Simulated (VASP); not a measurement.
Input of a VASP 6.6.1 run:

Contents of INCAR:

```
SYSTEM = Si
ALGO     = Normal         ! electronic algorithm
EDIFF    = 1E-7           ! SCF threshold, eV
ENCUT    = 520            ! plane-wave cutoff, eV
GGA      = PE             ! functional
ISIF     = 2              ! what is computed and relaxed
ISMEAR   = -1             ! smearing method
IVDW     = 12             ! dispersion correction
LASPH    = .TRUE.         ! aspherical terms in the spheres
LCHARG   = .FALSE.        ! write CHGCAR
LREAL    = Auto         
LWAVE    = .FALSE.        ! write WAVECAR
NBANDS   = 163            ! bands
NELECT   = 250.0        
NELM     = 100            ! most SCF steps
PREC     = Accurate       ! precision mode
SIGMA    = 0.02           ! smearing width, eV
```

Contents of KPOINTS:

```
k-points
0
G
  1 1 1
  0 0 0
```

Contents of POSCAR:

```
Si
1.0
   10.8600000000      0.0000000000      0.0000000000
    0.0000000000     10.8600000000      0.0000000000
    0.0000000000      0.0000000000     10.8600000000
Si
63
Direct
    0.5000000000      0.0000000000      0.0000000000
    0.6242192449      0.1249463168      0.1249463168
    0.7515016575      0.2484983425      0.0020988950
    0.8750536832      0.3757807551      0.1249463168
    0.7515016575      0.0020988950      0.2484983425
    0.8750536832      0.1249463168      0.3757807551
    0.1244860958     -0.1244860958     -0.1244860958
    0.1244860958      0.1244860958      0.1244860958
    0.2484983425      0.2484983425     -0.0020988950
    0.3742173112      0.3742173112      0.1265555249
    0.5000000000      0.5000000000      0.0000000000
    0.6257826888      0.6257826888      0.1265555249
    0.7515016575      0.7515016575     -0.0020988950
    0.8755139042      0.8755139042      0.1244860958
    0.2484983425     -0.0020988950      0.2484983425
    0.3742173112      0.1265555249      0.3742173112
    0.5000156538      0.2500561694      0.2500561694
    0.6248336096      0.3751663904      0.3751663904
    0.7499438306      0.4999843462      0.2500561694
    0.8734444751      0.6257826888      0.3742173112
    0.5000000000      0.0000000000      0.5000000000
    0.6257826888      0.1265555249      0.6257826888
    0.7499438306      0.2500561694      0.4999843462
    0.8734444751      0.3742173112      0.6257826888
    0.7515016575     -0.0020988950      0.7515016575
    0.8755139042      0.1244860958      0.8755139042
    0.0000000000      0.5000000000      0.0000000000
    0.1249463168      0.6242192449      0.1249463168
    0.2484983425      0.7515016575      0.0020988950
    0.3757807551      0.8750536832      0.1249463168
   -0.0020988950      0.2484983425      0.2484983425
    0.1265555249      0.3742173112      0.3742173112
    0.2500561694      0.5000156538      0.2500561694
    0.3751663904      0.6248336096      0.3751663904
    0.4999843462      0.7499438306      0.2500561694
    0.6257826888      0.8734444751      0.3742173112
    0.0000000000      0.0000000000      0.5000000000
    0.1249463168      0.1249463168      0.6242192449
    0.2500561694      0.2500561694      0.5000156538
    0.3751663904      0.3751663904      0.6248336096
    0.5000000000      0.5000000000      0.5000000000
    0.6248336096      0.6248336096      0.6248336096
    0.7499438306      0.7499438306      0.5000156538
    0.8750536832      0.8750536832      0.6242192449
    0.2484983425      0.0020988950      0.7515016575
    0.3757807551      0.1249463168      0.8750536832
    0.4999843462      0.2500561694      0.7499438306
    0.6257826888      0.3742173112      0.8734444751
    0.7499438306      0.5000156538      0.7499438306
    0.8750536832      0.6242192449      0.8750536832
    0.0020988950      0.7515016575      0.2484983425
    0.1249463168      0.8750536832      0.3757807551
    0.0000000000      0.5000000000      0.5000000000
    0.1265555249      0.6257826888      0.6257826888
    0.2500561694      0.7499438306      0.4999843462
    0.3742173112      0.8734444751      0.6257826888
    0.0020988950      0.2484983425      0.7515016575
    0.1249463168      0.3757807551      0.8750536832
    0.2500561694      0.4999843462      0.7499438306
    0.3742173112      0.6257826888      0.8734444751
    0.5000156538      0.7499438306      0.7499438306
    0.6242192449      0.8750536832      0.8750536832
   -0.0020988950      0.7515016575      0.7515016575
```

Potentials or basis: VASP PAW PBE potentials, release 64 (Si).

Run with:

```sh
$ cat potpaw_PBE.64/Si/POTCAR > POTCAR
$ mpirun -np 1 vasp_gam > vasp.out
```

Q: Predict the largest force.

A: 0.007 eV/Å.

Q: Predict the dispersion energy per atom.

A: -0.317 eV.

Forces in eV/Å, atoms in the order of the input:
```
Si   0.000  0.000  0.000
Si   0.002 -0.004 -0.004
Si   0.004 -0.004  0.001
Si   0.004 -0.002 -0.004
Si   0.004  0.001 -0.004
Si   0.004 -0.004 -0.002
Si   0.004 -0.004 -0.004
Si   0.004  0.004  0.004
Si  -0.004 -0.004 -0.001
Si   0.003  0.003 -0.003
Si   0.000  0.000  0.000
Si  -0.003 -0.003 -0.003
Si   0.004  0.004 -0.001
Si  -0.004 -0.004  0.004
Si  -0.004 -0.001 -0.004
Si   0.003 -0.003  0.003
Si  -0.001  0.004  0.004
Si   0.002 -0.002 -0.002
Si  -0.004  0.001  0.004
Si   0.003 -0.003  0.003
Si   0.000  0.000  0.000
Si  -0.003 -0.003 -0.003
Si  -0.004  0.004  0.001
Si   0.003  0.003 -0.003
Si   0.004 -0.001  0.004
Si  -0.004  0.004 -0.004
Si   0.000  0.000  0.000
Si  -0.004  0.002 -0.004
Si  -0.004  0.004  0.001
Si  -0.002  0.004 -0.004
Si  -0.001 -0.004 -0.004
Si  -0.003  0.003  0.003
Si   0.004 -0.001  0.004
Si  -0.002  0.002 -0.002
Si   0.001 -0.004  0.004
Si  -0.003  0.003  0.003
Si   0.000  0.000  0.000
Si  -0.004 -0.004  0.002
Si   0.004  0.004 -0.001
Si  -0.002 -0.002  0.002
Si   0.000  0.000  0.000
Si   0.002  0.002  0.002
Si  -0.004 -0.004 -0.001
Si   0.004  0.004  0.002
Si  -0.004  0.001  0.004
Si  -0.002 -0.004  0.004
Si   0.001  0.004 -0.004
Si  -0.003  0.003  0.003
Si  -0.004 -0.001 -0.004
Si   0.004  0.002  0.004
Si   0.001  0.004 -0.004
Si  -0.004  0.004 -0.002
Si   0.000  0.000  0.000
Si  -0.003 -0.003 -0.003
Si   0.004 -0.004  0.001
Si   0.003  0.003 -0.003
Si   0.001 -0.004  0.004
Si  -0.004 -0.002  0.004
Si   0.004  0.001 -0.004
Si   0.003 -0.003  0.003
Si  -0.001 -0.004 -0.004
Si   0.002  0.004  0.004
Si  -0.001  0.004  0.004
```

Caveat: the k points lie up to 0.58 Å⁻¹ apart; the cell carries a net charge on a neutralising background, which shifts energy and pressure.

Run time: the PBE+D3(BJ) single point behind this (63 atoms in its input) took 13 min of wall time on one MPI rank of Intel Xeon 8259CL. The host was shared, so the time is rough.
